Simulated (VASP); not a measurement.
Input of a VASP 6.6.1 run:

Contents of INCAR:

```
PREC     = Accurate       # precision mode
ENCUT    = 520            # plane-wave cutoff, eV
EDIFF    = 1E-6           # SCF threshold, eV
ISMEAR   = 0              # smearing method
SIGMA    = 0.1            # smearing width, eV
LREAL    = False          # projectors in reciprocal space
LASPH    = True           # aspherical terms in the spheres
NELM     = 120            # most SCF steps
ALGO     = Normal         # electronic algorithm
ISIF     = 2              # what is computed and relaxed
LWAVE    = False          # write WAVECAR
LCHARG   = False          # write CHGCAR
GGA      = PE             # functional
NBANDS   = 47             # bands
GGA_COMPAT= False
```

The input KPOINTS:

```
Automatic mesh
0
Gamma
  3 3 3
```

The input POSCAR:

```
Sc2Si2O7
1.0
    4.5393630000     -0.5415660000      0.0902340000
    0.2233880000      5.5055480000      1.0201070000
    0.9486330000      0.1689740000      5.3216400000
O Sc Si
7 2 2
Direct
    0.5936011581      0.7799851226      0.1719416777
    0.2571225740     -0.0083529995      0.8532891655
    0.3512672839      0.7752490477      0.4157655850
    0.4874531430      0.2989677036      1.0702120222
    1.1435299635      0.5051852679      0.1410525119
    0.6805055337      0.8384388630      0.6802126620
    1.0584582394      0.2851996339      0.5228361814
    0.5017198994      0.4669100301      0.4283017296
    0.0518930979      0.0809546736      0.1579041515
    0.3818862841      0.7392559450      0.9262640293
    0.7049063077      0.1467747569      0.7149905907
```

Potentials or basis: VASP PAW PBE potentials, release 64 (O, Sc_sv, Si).

The run is started by

```bash
$ cat potpaw_PBE.64/O/POTCAR potpaw_PBE.64/Sc_sv/POTCAR potpaw_PBE.64/Si/POTCAR > POTCAR
$ mpirun -np 1 vasp_std > vasp.out
```

Problem. Estimate the largest force.

Solution. 5.184 eV/Å.

Problem. Estimate the band gap on the k mesh.

Solution. 0.48 eV (least direct gap 0.60 eV).

Problem. Estimate the pressure.

Solution. 9.8 GPa.

Forces in eV/Å, atoms in the order of the input:
```
O    0.779  2.155 -0.636
O   -2.236  1.021  0.733
O   -1.880  2.861 -1.121
O    3.004 -2.545 -0.545
O   -1.669  3.756 -3.159
O    1.921 -0.780  1.017
O   -1.527 -1.971  2.479
Sc  -2.071 -3.358 -1.959
Sc   1.203  2.818  2.397
Si   0.339 -4.821  1.449
Si   2.137  0.865 -0.657
```

Caveat: the k points lie up to 0.47 Å⁻¹ apart; semilocal functionals underestimate gaps, and a narrow one can read as zero.

Cost: the PBE single point behind this (11 atoms in its input) needed 2 min of wall time on one MPI rank of Intel Xeon 8481C. The host was shared, so the time is rough.
